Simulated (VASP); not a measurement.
Wanted: the native input for a VASP 6.6.1 run.

```yaml
Task: single point
Functional: PBE
Potentials_or_basis: VASP PAW PBE potentials, release 64 (Sc_sv, Ga_d, As)
Cutoff: 520 eV
k_mesh: 5 × 5 × 2
Occupations: gaussian, width 0.2 eV
Spin: no spin polarisation
Dipole_correction: no
Further_INCAR_settings: ALGO = Normal; EDIFF = 1e-06; NBANDS = 34
```

The structure of Sc2GaAs3 lies in POSCAR:

```
Sc2GaAs3
1.0
    3.8537242556      0.0000000000      0.0000000000
    0.0000000000      3.8537242556      0.0000000000
    0.0000000000      0.0000000000      8.3448155966
Sc Ga As
2 1 3
Direct
    0.0000000000      0.0000000000      0.9346065488
    0.5000000000      0.5000000000      0.5620593229
    0.5000000000      0.5000000000      0.2150630447
    0.0000000000      0.0000000000      0.6039256815
    0.0000000000      0.0000000000      0.2733634113
    0.5000000000      0.5000000000      0.9109820009
```

The cell was generated, and may not be a known phase.

These files were run (other wordings do the same):

INCAR

```
PREC = Accurate
ENCUT = 520
EDIFF = 1E-6
ISMEAR = 0
SIGMA = 0.2
LREAL = False
LASPH = True
NELM = 80
ALGO = Normal
ISIF = 2
LWAVE = False
LCHARG = False
GGA = PE
NBANDS = 34
```

KPOINTS

```
regular mesh
0
Gamma
  5 5 2
```

Potentials or basis: VASP PAW PBE potentials, release 64 (Sc_sv, Ga_d, As).

Run with:

```bash
$ cat potpaw_PBE.64/Sc_sv/POTCAR potpaw_PBE.64/Ga_d/POTCAR potpaw_PBE.64/As/POTCAR > POTCAR
$ mpirun -np 1 vasp_std > vasp.out
```

It gave:

* Pressure: 0.2 GPa
* Largest force: 0.028 eV/Å
* Band gap on the k mesh: zero (bands 25 and 26 overlap by 1.09 eV)

Caveat: the k points lie up to 0.38 Å⁻¹ apart, too coarse for converged energies and pressures of a metal.

Run time: 60 s on 1 thread of Intel(R) Xeon(R) Platinum 8259CL CPU @ 2.50GHz (Skylake/Cascade Lake), on a shared host, peak memory 0.24 GiB.
